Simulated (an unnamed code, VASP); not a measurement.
Two plane-wave programs on Si2N

The input INCAR:

```
PREC = Accurate
ENCUT = 600
EDIFF = 1E-6
ISMEAR = 0
SIGMA = 0.1
LREAL = False
LASPH = True
NELM = 80
ALGO = Normal
ISIF = 3
LWAVE = False
LCHARG = False
GGA = PE
IBRION = 2
NSW = 90
EDIFFG = -0.04
```

File KPOINTS:

```
regular mesh
0
Gamma
  6 6 6
```

The input POSCAR:

```
Si2N
1.0
    1.4782176200      0.8534493400      5.4835899600
   -1.4782176200      0.8534493400      5.4835899600
    0.0000000000     -1.7068986800      5.4835899600
Si N
2 1
Direct
    0.6026623800      0.6026623800      0.6026623800
    0.3973376200      0.3973376200      0.3973376200
    0.0000000000      0.0000000000      0.0000000000
```

Input for the unnamed code:

```yaml
crystal:
  lattice:
    - [1.47821762, 0.85344934, 5.48358996]
    - [-1.47821762, 0.85344934, 5.48358996]
    - [0.0, -1.70689868, 5.48358996]
  atoms:
    - { symbol: Si, position: [0.60266238, 0.60266238, 0.60266238] }
    - { symbol: Si, position: [0.39733762, 0.39733762, 0.39733762] }
    - { symbol: "N", position: [0.0, 0.0, 0.0] }
basis:
  ecutwfc: 420
kpoints:
  mp_grid: { grid: [6, 6, 6] }
hamiltonian:
  xc: pbe
scf:
  occupations: { method: gaussian, width: 0.1 }
  lower_state_search: "off"
output:
  forces: true
  stress: true
  eigenvalues: true
relax:
  adjacent_minimum: "off"
  f_tol: 0.04
  max_steps: 70
  cell: { stress_tol: 0.4 }
```

Change from the starting cell: species swapped into the NiS2 type (R-3m, No. 166).

Alike in both runs: task relaxation of cell and atoms; functional PBE; k mesh 6 × 6 × 6; occupations gaussian, width 0.1 eV; no spin polarisation.

```csv
,VASP,unnamed code
version,VASP 6.6.1,unnamed code
potentials or method,"VASP PAW PBE potentials, release 64 (Si, N), cutoff 600 eV","scalar-relativistic, plane waves, PAW"
valence electrons in the cell,13,13
```

The unnamed code gave:

```
gap on the k mesh at the Fermi level, each at its own relaxed structure (eV) : none
relaxed volume (Å³/atom)                                                     : 11.62
relaxed cell length with the largest relative difference (Å)                 : 5.658
```

Estimate VASP's values.

gap on the k mesh at the Fermi level, each at its own relaxed structure (eV): none; relaxed volume (Å³/atom): 11.61; relaxed cell length with the largest relative difference (Å): 5.655.

A gap of «none» marks a metal or a gap that the smearing closes.

The k mesh is coarse, so the values compare programs but aren't converged. Noted on VASP's run: the volume moved by over 15 %.

Cost of the runs:

|  | unnamed code | VASP |
| --- | --- | --- |
| wall time | 11 s | not given |
| run on | 1 thread | 1 core |
| processor | Arm Neoverse V1 | AMD EPYC 7R13 |
| launch command | `dft run input.yaml --threads 1 --pin off --max-ram 2560MiB --backend cpu --events-out ev --progress --plain --runs-dir out` | `mpirun -np 1 vasp_std > vasp.out` |

Each time is that of a single run on a host shared with other jobs, which can slow it. The unnamed code's time covers its whole relaxation, of 9 steps. The unnamed code was a development build. These times show the scale of the cost.
